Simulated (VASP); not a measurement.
# RbCo2 (R3m) in VASP: single point with PBE

Aim: the single point of RbCo2 with PBE.

Program: VASP 6.6.1. These are calculated values, not measurements. Logs are shortened: lines on timing, memory, paths and dates and some standing lists are left out, and cuts for length are marked.

## 1. The cell of the first run

The structure is trigonal, space group R3m (No. 160). Conventional cell: a = 3.241 Å, b = 3.241 Å, c = 18.821 Å, α = 90.00°, β = 90.00°, γ = 120.00°. Within 3.3 Å of Rb (site symmetry 3m) lie 6 Co at 2.42 Å and 6 Rb at 3.24 Å. Co (site symmetry 3m) has 3 Rb at 2.42 Å and 7 Co at 3.08 to 3.24 Å within 3.3 Å. Within 3.3 Å of Co (site symmetry 3m) lie 3 Rb at 2.42 Å and 7 Co at 3.08 to 3.24 Å.

## 2. Single point, PBE, collinear spin, ferromagnetic start

INCAR

```
SYSTEM = RbCo2
  PREC = Accurate
  ENCUT = 600
  EDIFF = 1E-6
  ISMEAR = 0
  SIGMA = 0.1
  LREAL = .False.
  LASPH = .True.
  NELM = 200
  ALGO = Normal
  ISIF = 2
  LWAVE = .False.
  LCHARG = .True.
  ISPIN = 2
  MAGMOM = 0 3 3
  LORBIT = 11
  LMAXMIX = 4
  GGA = PE
  LELF = .True.
  LVHAR = .True.
  NBANDS = 24
  GGA_COMPAT = .False.
```

KPOINTS

```
regular mesh
0
Gamma
  6 6 6
  0 0 0
```

POSCAR

```
RbCo2
1.0
    1.6203142468      0.9354888666      6.2736115072
   -1.6203142468      0.9354888666      6.2736115072
    0.0000000000     -1.8709777331      6.2736115072
Rb Co
1 2
Direct
    0.0000000000      0.0000000000      0.0000000000
    0.7484000000      0.7484000000      0.7484000000
    0.5849000000      0.5849000000      0.5849000000
```

Potentials or basis: VASP PAW PBE potentials, release 64 (Rb_sv, Co).

Run with:

```sh
$ cat potpaw_PBE.64/Rb_sv/POTCAR potpaw_PBE.64/Co/POTCAR > POTCAR
$ mpirun -np 1 vasp_std > vasp.out
```

OUTCAR:

```text
SYSTEM = RbCo2
   PREC = Accurate
   ENCUT = 600
   EDIFF = 1E-6
   ISMEAR = 0
   LREAL = .False.
   LASPH = .True.
   NELM = 200
   ISIF = 2
   ISPIN = 2
   LORBIT = 11
   GGA = PE

 ion  position               nearest neighbor table
   1  0.000  0.000  0.000-   2 2.42   2 2.42   2 2.42   3 2.42   3 2.42   3 2.42   2 4.05   2 4.05
                             2 4.05   3 4.05   3 4.05   3 4.05
   2  0.748  0.748  0.748-   1 2.42   1 2.42   1 2.42   3 3.08   1 4.05   1 4.05   1 4.05
   3  0.585  0.585  0.585-   1 2.42   1 2.42   1 2.42   2 3.08   1 4.05   1 4.05   1 4.05

  LATTYP: Found a trigonal (rhomboedric) cell.
 ALAT       =     6.5466601425
 COS(alpha) =     0.8774851014

  Lattice vectors:

 A1 = (   1.6203142468,   0.9354888666,   6.2736115072)
 A2 = (  -1.6203142468,   0.9354888666,   6.2736115072)
 A3 = (   0.0000000000,  -1.8709777331,   6.2736115072)

Analysis of symmetry for initial positions (statically):
=====================================================================
 Subroutine PRICEL returns:
 Original cell was already a primitive cell.

 Routine SETGRP: Setting up the symmetry group for a
 trigonal (rhombohedral) supercell.

 Subroutine GETGRP returns: Found  6 space group operations
 (whereof  6 operations were pure point group operations)
 out of a pool of 12 trial point group operations.

The static configuration has the point symmetry C_3v.

Analysis of symmetry for dynamics (positions and initial velocities):
=====================================================================
 Subroutine PRICEL returns:
 Original cell was already a primitive cell.

 Routine SETGRP: Setting up the symmetry group for a
 trigonal (rhombohedral) supercell.

 Subroutine GETGRP returns: Found  6 space group operations
 (whereof  6 operations were pure point group operations)
 out of a pool of 12 trial point group operations.

The dynamic configuration has the point symmetry C_3v.

Analysis of structural, dynamic, and magnetic symmetry:
=====================================================================
 Subroutine PRICEL returns:
 Original cell was already a primitive cell.

 Routine SETGRP: Setting up the symmetry group for a
 trigonal (rhombohedral) supercell.

 Subroutine GETGRP returns: Found  6 space group operations
 (whereof  6 operations were pure point group operations)
 out of a pool of 12 trial point group operations.

The overall configuration has the point symmetry C_3v.

 Subroutine INISYM returns: Found  6 space group operations
 (whereof  6 operations are pure point group operations),
 and found     1 'primitive' translations

----------------------------------------------------------------------------------------

                                     Primitive cell

  volume of cell :      57.0567

  direct lattice vectors                    reciprocal lattice vectors
     1.620314247  0.935488867  6.273611507     0.308582117  0.178159968  0.053132607
    -1.620314247  0.935488867  6.273611507    -0.308582117  0.178159968  0.053132607
     0.000000000 -1.870977733  6.273611507     0.000000000 -0.356319936  0.053132607

  length of vectors
     6.546660142  6.546660142  6.546660142     0.360259588  0.360259588  0.360259588

  position of ions in fractional coordinates (direct lattice)
     0.000000000  0.000000000  0.000000000
     0.748400000  0.748400000  0.748400000
     0.584900000  0.584900000  0.584900000

  ion indices of the primitive-cell ions
   primitive index   ion index
                 1           1
                 2           2
                 3           3

----------------------------------------------------------------------------------------

 KPOINTS: regular mesh

Automatic generation of k-mesh.
 Grid dimensions read from file:
 generate k-points for:    6    6    6

 Generating k-lattice:

  Cartesian coordinates                     Fractional coordinates (reciprocal lattice)
     0.051430353  0.029693328  0.008855434     0.166666667 -0.000000000 -0.000000000
    -0.051430353  0.029693328  0.008855434    -0.000000000  0.166666667 -0.000000000
     0.000000000 -0.059386656  0.008855434     0.000000000  0.000000000  0.166666667

  Length of vectors
     0.060043265  0.060043265  0.060043265

  Shift w.r.t. Gamma in fractional coordinates (k-lattice)
     0.000000000  0.000000000  0.000000000

 Subroutine IBZKPT returns following result:
 ===========================================

 Found     32 irreducible k-points:

 Following reciprocal coordinates:
            Coordinates               Weight
  0.000000  0.000000  0.000000      1.000000
  0.166667 -0.000000 -0.000000      6.000000
  0.333333  0.000000  0.000000      6.000000
  0.500000  0.000000 -0.000000      3.000000
  0.166667  0.166667 -0.000000      6.000000
  0.333333  0.166667  0.000000     12.000000
[... 16 lines left out ...]
  0.500000  0.500000  0.166667      6.000000
 -0.333333  0.500000  0.166667     12.000000
 [... further k-points ...]
   k-points           NKPTS =     32   k-points in BZ     NKDIM =     32   number of bands    NBANDS=     24
   number of dos      NEDOS =    301   number of ions     NIONS =      3
   total plane-waves  NPLWV = 157464
   dimension x,y,z NGX =    54 NGY =   54 NGZ =   54
   dimension x,y,z NGXF=   108 NGYF=  108 NGZF=  108
   ions per type =               1   2
   NGX,Y,Z   is equivalent  to a cutoff of  13.71, 13.71, 13.71 a.u.
   NGXF,Y,Z  is equivalent  to a cutoff of  27.43, 27.43, 27.43 a.u.
 SYSTEM =  RbCo2
   PREC   = accura    normal or accurate (medium, high low for compatibility)
   ISTART =      0    job   : 0-new  1-cont  2-samecut
   ICHARG =      2    charge: 1-file 2-atom 10-const
   ISPIN  =      2    spin polarized calculation?
   LNONCOLLINEAR =      F non collinear calculations
   LSORBIT =      F    spin-orbit coupling
   LASPH  =      T    aspherical Exc in radial PAW
   ENCUT  =  600.0 eV  44.10 Ry    6.64 a.u.  13.08 13.08 13.08*2*pi/ulx,y,z
   NELM   =    200;   NELMIN=  2; NELMDL= -5     # of ELM steps
   EDIFF  = 0.1E-05   stopping-criterion for ELM
   LREAL  =      F    real-space projection
   EDIFFG = 0.1E-04   stopping-criterion for IOM
   NSW    =      0    number of steps for IOM
   IBRION =     -1    ionic relax: 0-MD 1-quasi-New 2-CG
   NFREE  =      0    steps in history (QN), initial steepest desc. (CG)
   ISIF   =      2    stress and relaxation
   ISYM   =      2    0-nonsym 1-usesym 2-fastsym
   POTIM  = 0.5000    time-step for ionic-motion
   TEBEG  =    0.0;   TEEND  =   0.0 temperature during run
   PSTRESS=    0.0 pullay stress
   NELECT =      27.0000    total number of electrons
   NUPDOWN=      -1.0000    fix difference up-down
   EMIN   =  10.00;   EMAX   =-10.00  energy-range for DOS
   EFERMI =   0.00;   METHOD = LEGACY
   ISMEAR =     0;   SIGMA  =   0.10  broadening in eV -4-tet -1-fermi 0-gaus
   EFERMI_NEDOS =   21; number of points for ismear=-14 and -15
   IALGO  =     38    algorithm
   IMIX   =      4    mixing-type and parameters
     AMIX     =   0.40;   BMIX     =  1.00
     AMIX_MAG =   1.60;   BMIX_MAG =  1.00
  volume/ion in A,a.u.               =      19.02       128.35
  Fermi-wavevector in a.u.,A,eV,Ry     =   1.275735  2.410790 22.143482  1.627500
  Thomas-Fermi vector in A             =   2.408431
   LORBIT       =     11    0 simple, 1 ext, 2 COOP (PROOUT), +10 PAW based schemes
   GGA     = PE    functional components
   LHFCALC =     F    Hartree Fock is set to
   AEXX    =    0.0000 exact exchange contribution
   IVDW    =     0    specifies the selected vdW correction
   LEPSILON=     F    determine dielectric tensor
   LRPA    =     F    only Hartree local field effects (RPA)
 spin polarized calculation
 Gauss-broadening in eV      SIGMA  =   0.10
  energy-cutoff  :      600.00
  volume of cell :       57.06
 maximum number of plane-waves:      1931
 NGX is ok and might be reduce to    54

 number of electron      27.0000001 magnetization       2.2432675

 Free energy of the ion-electron system (eV)
  ---------------------------------------------------
  ext. energy  EPLUGINS =         0.00000000
  ---------------------------------------------------
  free energy    TOTEN  =        -5.40525413 eV

  energy without entropy =       -5.37896505  energy(sigma->0) =       -5.39210959

 E-fermi :   4.7471     XC(G=0): -10.3773

 val. band max:        4.7319191856   @ k =  -0.3333   0.5000   0.1667
 cond. band min:       4.7478446103   @ k =   0.5000   0.5000   0.1667
 fundamental gap:      0.0159254247
 Fermi energy:         4.7470720976

 spin component 1

 k-point     1 :       0.0000    0.0000    0.0000
  band No.  band energies     occupation
      1     -23.9992      1.00000
      2      -8.7856      1.00000
      3      -6.8653      1.00000
      4      -6.8653      1.00000
      5       0.6289      1.00000
      6       1.8455      1.00000
[... 16 lines left out ...]
     23      15.1738      0.00000
     24      16.7058      0.00000
[... 598 lines left out ...]
      2      -9.4689      1.00000
      3      -8.1476      1.00000
      4      -8.0222      1.00000
      5       2.0672      1.00000
      6       2.3415      1.00000
[... 16 lines left out ...]
     23      13.8961      0.00000
     24      17.1361      0.00000

 [... further k-points ...]

 spin component 2

 k-point     1 :       0.0000    0.0000    0.0000
  band No.  band energies     occupation
      1     -24.0322      1.00000
      2      -8.8427      1.00000
      3      -6.8805      1.00000
      4      -6.8805      1.00000
      5       0.6147      1.00000
      6       2.7066      1.00000
[... 16 lines left out ...]
     23      15.0392      0.00000
     24      16.5768      0.00000
[... 598 lines left out ...]
      2      -9.5435      1.00000
      3      -8.1837      1.00000
      4      -8.0667      1.00000
      5       2.8308      1.00000
      6       2.8810      1.00000
[... 16 lines left out ...]
     23      13.9537      0.00000
     24      17.1154      0.00000

 [... further k-points ...]

------------------------ aborting loop because EDIFF is reached ----------------------------------------

  FORCE on cell =-STRESS in cart. coord.  units (eV):
  Direction    XX          YY          ZZ          XY          YZ          ZX
  --------------------------------------------------------------------------------------
  -------------------------------------------------------------------------------------
  Total        4.5565573      4.5565573      4.4573560      0.0000000      0.0000000      0.0000000
  in kB      127.9501125    127.9501125    125.1644982      0.0000000      0.0000000      0.0000000
  external PRESSURE =     127.0215744 kB  Pullay stress =       0.0000000 kB

 VOLUME and BASIS-vectors are now :
 -----------------------------------------------------------------------------
  energy-cutoff  :      600.00
  volume of cell :       57.06
      direct lattice vectors                 reciprocal lattice vectors
     1.620314247  0.935488867  6.273611507     0.308582117  0.178159968  0.053132607
    -1.620314247  0.935488867  6.273611507    -0.308582117  0.178159968  0.053132607
     0.000000000 -1.870977733  6.273611507     0.000000000 -0.356319936  0.053132607

 POSITION                                       TOTAL-FORCE (eV/Angst)
 -----------------------------------------------------------------------------------
      0.00000      0.00000      0.00000         0.000000      0.000000      0.072383
      0.00000      0.00000     14.08551         0.000000      0.000000      3.031146
      0.00000      0.00000     11.00831         0.000000     -0.000000     -3.103529
 -----------------------------------------------------------------------------------
    total drift:                               -0.000000      0.000000     -0.001032

  FREE ENERGIE OF THE ION-ELECTRON SYSTEM (eV)
  ---------------------------------------------------
  free  energy   TOTEN  =        -5.4052541267 eV

  energy  without entropy=       -5.3789650465  energy(sigma->0) =       -5.39210959

 total charge

# of ion       s       p       d       tot
------------------------------------------
    1        2.029   5.165   0.480   7.674
    2        0.312   0.189   7.537   8.039
    3        0.311   0.189   7.540   8.040
--------------------------------------------------
tot          2.653   5.543  15.557  23.753

 magnetization (x)

# of ion       s       p       d       tot
------------------------------------------
    1       -0.012   0.032  -0.075  -0.055
    2       -0.016  -0.018   1.292   1.259
    3       -0.016  -0.017   1.276   1.242
--------------------------------------------------
tot         -0.044  -0.002   2.492   2.446
```

It took 11 min on 1 thread of Intel Xeon 8481C, shared host; peak memory 0.53 GiB.

Results:

```yaml
Free_energy: -5.4053 eV
Pressure: 12.7 GPa
Largest_force: 3.104 eV/Å
Net_moment: 2.24 μB per cell
Site_moments: Rb -0.06; Co +1.26, +1.24 μB
Valence_electrons_inside_the_program's_atomic_spheres: Rb 7.67; Co 8.04
```

Forces in eV/Å, atoms in the order of the input:
```
Rb   0.000  0.000  0.072
Co   0.000  0.000  3.031
Co   0.000  0.000 -3.104
```

Caveat: the k points lie up to 0.38 Å⁻¹ apart; forces of over 1 eV/Å act on the atoms, so gaps and moduli don't describe the material at rest.
